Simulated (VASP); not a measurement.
# Fe (P6/mmm) in VASP: notebook

Runs on Fe. Level: revPBE. Tasks: single point.

All numbers are computed with VASP 6.6.1; they aren't measurements. Logs are shortened: lines on timing, memory, paths and dates and some standing lists are left out, and cuts for length are marked.

## Step 1: The cell of the first run

The structure is hexagonal, space group P6/mmm (No. 191). Conventional cell: a = 3.772 Å, b = 3.772 Å, c = 2.371 Å, α = 90.00°, β = 90.00°, γ = 120.00°. Within 3.1 Å of Fe (site symmetry 6/mmm) lie 14 Fe at 2.37 to 2.48 Å. Within 2.9 Å of Fe (site symmetry -6m2) lie 11 Fe at 2.18 to 2.48 Å.

This isn't the form of Fe at room conditions, which is bcc.

## Step 2: Single point, revPBE (9.74 Å³/atom)

File INCAR:

```
ALGO = Normal
EDIFF = 1E-6
ENCUT = 520
GGA = RE
ISIF = 2
ISMEAR = -1
LASPH = True
LCHARG = False
LREAL = False
LWAVE = False
NBANDS = 19
NELM = 80
PREC = Accurate
SIGMA = 0.1
```

File KPOINTS:

```
k-points
0
Gamma
  11 11 14
```

File POSCAR:

```
Fe
1.0
    3.7723635166      0.0000000000      0.0000000000
   -1.8861817583      3.2669626377      0.0000000000
    0.0000000000      0.0000000000      2.3710643213
Fe
3
Direct
    0.0000000000      0.0000000000      0.0000000000
    0.3333333333      0.6666666667      0.5000000000
    0.6666666667      0.3333333333      0.5000000000
```

Potentials or basis: VASP PAW PBE potentials, release 64 (Fe).

Launch:

```bash
$ cat potpaw_PBE.64/Fe/POTCAR > POTCAR
$ mpirun -np 1 vasp_std > vasp.out
```

OUTCAR:

```text
EDIFF = 1E-6
   ENCUT = 520
   GGA = RE
   ISIF = 2
   ISMEAR = -1
   LASPH = True
   LREAL = False
   NELM = 80
   PREC = Accurate

 ion  position               nearest neighbor table
   1  0.000  0.000  0.000-   2 2.48   3 2.48   2 2.48   3 2.48   3 2.48   3 2.48   2 2.48   2 2.48
                             3 2.48   3 2.48   2 2.48   2 2.48
   2  0.333  0.667  0.500-   3 2.18   3 2.18   3 2.18   1 2.48   1 2.48   1 2.48   1 2.48   1 2.48
                             1 2.48
   3  0.667  0.333  0.500-   2 2.18   2 2.18   2 2.18   1 2.48   1 2.48   1 2.48   1 2.48   1 2.48
                             1 2.48

  LATTYP: Found a hexagonal cell.
 ALAT       =     3.7723635166
 C/A-ratio  =     0.6285354820

  Lattice vectors:

 A1 = (   3.7723635166,   0.0000000000,   0.0000000000)
 A2 = (  -1.8861817583,   3.2669626377,   0.0000000000)
 A3 = (   0.0000000000,   0.0000000000,   2.3710643213)

Analysis of symmetry for initial positions (statically):
=====================================================================
 Subroutine PRICEL returns:
 Original cell was already a primitive cell.

 Routine SETGRP: Setting up the symmetry group for a
 hexagonal supercell.

 Subroutine GETGRP returns: Found 24 space group operations
 (whereof 24 operations were pure point group operations)
 out of a pool of 24 trial point group operations.

The static configuration has the point symmetry D_6h.

Analysis of symmetry for dynamics (positions and initial velocities):
=====================================================================
 Subroutine PRICEL returns:
 Original cell was already a primitive cell.

 Routine SETGRP: Setting up the symmetry group for a
 hexagonal supercell.

 Subroutine GETGRP returns: Found 24 space group operations
 (whereof 24 operations were pure point group operations)
 out of a pool of 24 trial point group operations.

The dynamic configuration has the point symmetry D_6h.

 Subroutine INISYM returns: Found 24 space group operations
 (whereof 24 operations are pure point group operations),
 and found     1 'primitive' translations

----------------------------------------------------------------------------------------

                                     Primitive cell

  volume of cell :      29.2214

  direct lattice vectors                    reciprocal lattice vectors
     3.772363517  0.000000000  0.000000000     0.265085800  0.153047358  0.000000000
    -1.886181758  3.266962638  0.000000000     0.000000000  0.306094716  0.000000000
     0.000000000  0.000000000  2.371064321     0.000000000  0.000000000  0.421751528

  length of vectors
     3.772363517  3.772363517  2.371064321     0.306094716  0.306094716  0.421751528

  position of ions in fractional coordinates (direct lattice)
     0.000000000  0.000000000  0.000000000
     0.333333333  0.666666667  0.500000000
     0.666666667  0.333333333  0.500000000

  ion indices of the primitive-cell ions
   primitive index   ion index
                 1           1
                 2           2
                 3           3

----------------------------------------------------------------------------------------

 KPOINTS: k-points

Automatic generation of k-mesh.
 Grid dimensions read from file:
 generate k-points for:   11   11   14

 Generating k-lattice:

  Cartesian coordinates                     Fractional coordinates (reciprocal lattice)
     0.024098709  0.013913396  0.000000000     0.090909091  0.000000000  0.000000000
     0.000000000  0.027826792  0.000000000     0.000000000  0.090909091  0.000000000
     0.000000000  0.000000000  0.030125109     0.000000000  0.000000000  0.071428571

  Length of vectors
     0.027826792  0.027826792  0.030125109

  Shift w.r.t. Gamma in fractional coordinates (k-lattice)
     0.000000000  0.000000000  0.000000000

 Subroutine IBZKPT returns following result:
 ===========================================

 Found    128 irreducible k-points:

 Following reciprocal coordinates:
            Coordinates               Weight
  0.000000  0.000000  0.000000      1.000000
  0.090909 -0.000000  0.000000      6.000000
  0.181818  0.000000  0.000000      6.000000
  0.272727  0.000000  0.000000      6.000000
  0.363636  0.000000  0.000000      6.000000
  0.454545  0.000000  0.000000      6.000000
[... 16 lines left out ...]
  0.090909  0.090909  0.071429     12.000000
  0.181818  0.090909  0.071429     24.000000
 [... further k-points ...]
   k-points           NKPTS =    128   k-points in BZ     NKDIM =    128   number of bands    NBANDS=     19
   number of dos      NEDOS =    301   number of ions     NIONS =      3
   total plane-waves  NPLWV =  14112
   dimension x,y,z NGX =    28 NGY =   28 NGZ =   18
   dimension x,y,z NGXF=    56 NGYF=   56 NGZF=   36
   ions per type =               3
   NGX,Y,Z   is equivalent  to a cutoff of  12.34, 12.34, 12.62 a.u.
   NGXF,Y,Z  is equivalent  to a cutoff of  24.68, 24.68, 25.24 a.u.
 SYSTEM =  unknown system
   PREC   = accura    normal or accurate (medium, high low for compatibility)
   ISTART =      0    job   : 0-new  1-cont  2-samecut
   ICHARG =      2    charge: 1-file 2-atom 10-const
   ISPIN  =      1    spin polarized calculation?
   LNONCOLLINEAR =      F non collinear calculations
   LSORBIT =      F    spin-orbit coupling
   LASPH  =      T    aspherical Exc in radial PAW
   ENCUT  =  520.0 eV  38.22 Ry    6.18 a.u.   7.01  7.01  4.41*2*pi/ulx,y,z
   NELM   =     80;   NELMIN=  2; NELMDL= -5     # of ELM steps
   EDIFF  = 0.1E-05   stopping-criterion for ELM
   LREAL  =      F    real-space projection
   EDIFFG = 0.1E-04   stopping-criterion for IOM
   NSW    =      0    number of steps for IOM
   IBRION =     -1    ionic relax: 0-MD 1-quasi-New 2-CG
   NFREE  =      0    steps in history (QN), initial steepest desc. (CG)
   ISIF   =      2    stress and relaxation
   ISYM   =      2    0-nonsym 1-usesym 2-fastsym
   POTIM  = 0.5000    time-step for ionic-motion
   TEBEG  =    0.0;   TEEND  =   0.0 temperature during run
   PSTRESS=    0.0 pullay stress
   NELECT =      24.0000    total number of electrons
   NUPDOWN=      -1.0000    fix difference up-down
   EMIN   =  10.00;   EMAX   =-10.00  energy-range for DOS
   EFERMI =   0.00;   METHOD = LEGACY
   ISMEAR =    -1;   SIGMA  =   0.10  broadening in eV -4-tet -1-fermi 0-gaus
   EFERMI_NEDOS =   21; number of points for ismear=-14 and -15
   IALGO  =     38    algorithm
   IMIX   =      4    mixing-type and parameters
     AMIX     =   0.40;   BMIX     =  1.00
     AMIX_MAG =   1.60;   BMIX_MAG =  1.00
  volume/ion in A,a.u.               =       9.74        65.73
  Fermi-wavevector in a.u.,A,eV,Ry     =   1.533127  2.897191 31.980215  2.350479
  Thomas-Fermi vector in A             =   2.640238
   LORBIT       =      0    0 simple, 1 ext, 2 COOP (PROOUT), +10 PAW based schemes
   GGA     = RE    functional components
   LHFCALC =     F    Hartree Fock is set to
   AEXX    =    0.0000 exact exchange contribution
   IVDW    =     0    specifies the selected vdW correction
   LEPSILON=     F    determine dielectric tensor
   LRPA    =     F    only Hartree local field effects (RPA)
 non-spin polarized calculation
  energy-cutoff  :      520.00
  volume of cell :       29.22
 maximum number of plane-waves:       800
 NGX is ok and might be reduce to    28
   NGX = 13   NGY = 13   NGZ =  9

 number of electron      24.0000010 magnetization

 Free energy of the ion-electron system (eV)
  ---------------------------------------------------
  ext. energy  EPLUGINS =         0.00000000
  ---------------------------------------------------
  free energy    TOTEN  =       -22.54587228 eV

  energy without entropy =      -22.38302450  energy(sigma->0) =      -22.46444839

 E-fermi :   7.6666     XC(G=0): -13.9871

 val. band max:        7.6663670348   @ k =   0.1818   0.0909   0.0714
 cond. band min:       7.6694171988   @ k =   0.1818   0.0000   0.1429
 fundamental gap:      0.0030501640
 Fermi energy:         7.6666268090

 k-point     1 :       0.0000    0.0000    0.0000
  band No.  band energies     occupation
      1      -1.6359      2.00000
      2       2.8622      2.00000
      3       4.5799      2.00000
      4       4.5799      2.00000
      5       4.6099      2.00000
      6       4.6099      2.00000
[... 11 lines left out ...]
     18      16.0308      0.00000
     19      16.0331      0.00000

 k-point     2 :       0.0909   -0.0000    0.0000
  band No.  band energies     occupation
      1      -1.5036      2.00000
      2       2.8942      2.00000
      3       4.1426      2.00000
      4       4.3253      2.00000
      5       4.6947      2.00000
      6       5.0070      2.00000
[... 11 lines left out ...]
     18      14.4756      0.00000
     19      17.0762      0.00000

 k-point     3 :       0.1818    0.0000    0.0000
  band No.  band energies     occupation
      1      -1.1149      2.00000
      2       2.9307      2.00000
      3       3.6757      2.00000
      4       4.1924      2.00000
      5       4.4099      2.00000
      6       5.3021      2.00000
[... 11 lines left out ...]
     18      13.0098      0.00000
     19      17.2463      0.00000

 k-point     4 :       0.2727    0.0000    0.0000
  band No.  band energies     occupation
      1      -0.4963      2.00000
      2       2.7502      2.00000
      3       3.4399      2.00000
      4       4.0577      2.00000
      5       4.1799      2.00000
      6       5.2023      2.00000
[... 11 lines left out ...]
     18      11.6312      0.00000
     19      17.2246      0.00000

 k-point     5 :       0.3636    0.0000    0.0000
  band No.  band energies     occupation
      1       0.3038      2.00000
      2       2.4323      2.00000
      3       3.0146      2.00000
      4       4.0657      2.00000
      5       4.2552      2.00000
      6       4.9848      2.00000
[... 11 lines left out ...]
     18      10.3482      0.00000
     19      17.2009      0.00000

 k-point     6 :       0.4545    0.0000    0.0000
  band No.  band energies     occupation
      1       1.1980      2.00000
      2       2.0674      2.00000
      3       2.4256      2.00000
      4       4.3484      2.00000
      5       4.3530      2.00000
      6       4.6861      2.00000
[... 11 lines left out ...]
     18       9.1857      0.00000
     19      17.1916      0.00000

 k-point     7 :       0.0909    0.0909    0.0000
  band No.  band energies     occupation
      1      -1.2432      2.00000
      2       2.9324      2.00000
      3       3.8955      2.00000
      4       3.9497      2.00000
      5       4.8347      2.00000
      6       5.0535      2.00000
[... 11 lines left out ...]
     18      13.1369      0.00000
     19      17.9496      0.00000

 k-point     8 :       0.1818    0.0909    0.0000
  band No.  band energies     occupation
      1      -0.7404      2.00000
      2       2.8641      2.00000
      3       3.4997      2.00000
      4       3.8260      2.00000
      5       4.6406      2.00000
      6       5.2348      2.00000
[... 256 lines left out ...]
 k-point    20 :       0.2727    0.0000    0.0714
  band No.  band energies     occupation
      1      -0.3555      2.00000
      2       2.8440      2.00000
      3       3.5074      2.00000
      4       4.0409      2.00000
      5       4.1519      2.00000
      6       5.2815      2.00000
[... 11 lines left out ...]
     18      11.8760      0.00000
     19      17.2395      0.00000

 k-point    21 :       0.3636    0.0000    0.0714
  band No.  band energies     occupation
      1       0.4344      2.00000
      2       2.5260      2.00000
      3       3.0980      2.00000
      4       4.0814      2.00000
      5       4.2367      2.00000
      6       5.0545      2.00000
[... 11 lines left out ...]
     18      10.6798      0.00000
     19      17.2059      0.00000

 k-point    22 :       0.4545    0.0000    0.0714
  band No.  band energies     occupation
      1       1.3160      2.00000
      2       2.1749      2.00000
      3       2.5096      2.00000
      4       4.3333      2.00000
      5       4.3903      2.00000
      6       4.7440      2.00000
[... 11 lines left out ...]
     18       9.7172      0.00000
     19      17.1926      0.00000

 k-point    23 :       0.0909    0.0909    0.0714
  band No.  band energies     occupation
      1      -1.0937      2.00000
      2       3.0424      2.00000
      3       3.8793      2.00000
      4       3.9158      2.00000
      5       4.8196      2.00000
      6       4.9150      2.00000
[... 11 lines left out ...]
     18      13.2965      0.00000
     19      18.0287      0.00000

 k-point    24 :       0.1818    0.0909    0.0714
  band No.  band energies     occupation
      1      -0.5966      2.00000
      2       2.9685      2.00000
      3       3.5322      2.00000
      4       3.8154      2.00000
      5       4.6300      2.00000
      6       5.2071      2.00000
[... 11 lines left out ...]
     18      12.0860      0.00000
     19      17.8983      0.00000

 [... further k-points ...]

------------------------ aborting loop because EDIFF is reached ----------------------------------------

  FORCE on cell =-STRESS in cart. coord.  units (eV):
  Direction    XX          YY          ZZ          XY          YZ          ZX
  --------------------------------------------------------------------------------------
  -------------------------------------------------------------------------------------
  Total        4.7715825      4.7715825      4.2862913      0.0000000      0.0000000      0.0000000
  in kB      261.6206233    261.6206233    235.0126411      0.0000000      0.0000000      0.0000000
  external PRESSURE =     252.7512959 kB  Pullay stress =       0.0000000 kB

 VOLUME and BASIS-vectors are now :
 -----------------------------------------------------------------------------
  energy-cutoff  :      520.00
  volume of cell :       29.22
      direct lattice vectors                 reciprocal lattice vectors
     3.772363517  0.000000000  0.000000000     0.265085800  0.153047358  0.000000000
    -1.886181758  3.266962638  0.000000000     0.000000000  0.306094716  0.000000000
     0.000000000  0.000000000  2.371064321     0.000000000  0.000000000  0.421751528

 POSITION                                       TOTAL-FORCE (eV/Angst)
 -----------------------------------------------------------------------------------
      0.00000      0.00000      0.00000         0.000000      0.000000      0.000000
     -0.00000      2.17798      1.18553        -0.000000     -0.000000     -0.000000
      1.88618      1.08899      1.18553         0.000000      0.000000      0.000000
 -----------------------------------------------------------------------------------
    total drift:                                0.000000      0.000000     -0.000000

  FREE ENERGIE OF THE ION-ELECTRON SYSTEM (eV)
  ---------------------------------------------------
  free  energy   TOTEN  =       -22.5458722765 eV

  energy  without entropy=      -22.3830245030  energy(sigma->0) =      -22.46444839
```

Wall time 93 s (1 thread of Intel Xeon 8259CL, shared host); peak memory 0.18 GiB.

Results:

| Property | Result |
| --- | --- |
| Free energy | -22.5459 eV |
| Pressure | 25.3 GPa |
| Band gap on the k mesh | zero (bands 12 and 13 overlap by 1.64 eV) |

Stress tensor (GPa, compression positive):
```
26.16  0.00  0.00
 0.00 26.16  0.00
 0.00  0.00 23.50
```

Levels at points of the mesh, in eV from the Fermi level:
| k point | band 8 | band 9 | band 10 | band 11 | band 12 | band 13 | band 14 | band 15 | band 16 | band 17 |
| --- | --- | --- | --- | --- | --- | --- | --- | --- | --- | --- |
| (0.00, 0.00, 0.00) | -1.94 | -1.46 | -1.46 | -0.95 | -0.95 | -0.86 | -0.86 | 1.05 | 1.05 | 8.35 |
| (0.00, 0.00, 0.50) | -1.64 | -1.43 | -1.43 | 0.45 | 0.45 | 0.84 | 0.84 | 1.53 | 2.40 | 3.27 |

Caveat: the cell stands under pressure; the PAW data sets were made with another functional, which shifts forces and pressure a little; the run has no spin polarisation. Spin polarisation is off, so any magnetic state and its effect on volume and gap are missing.

(Part 1 of 2 ends here.)
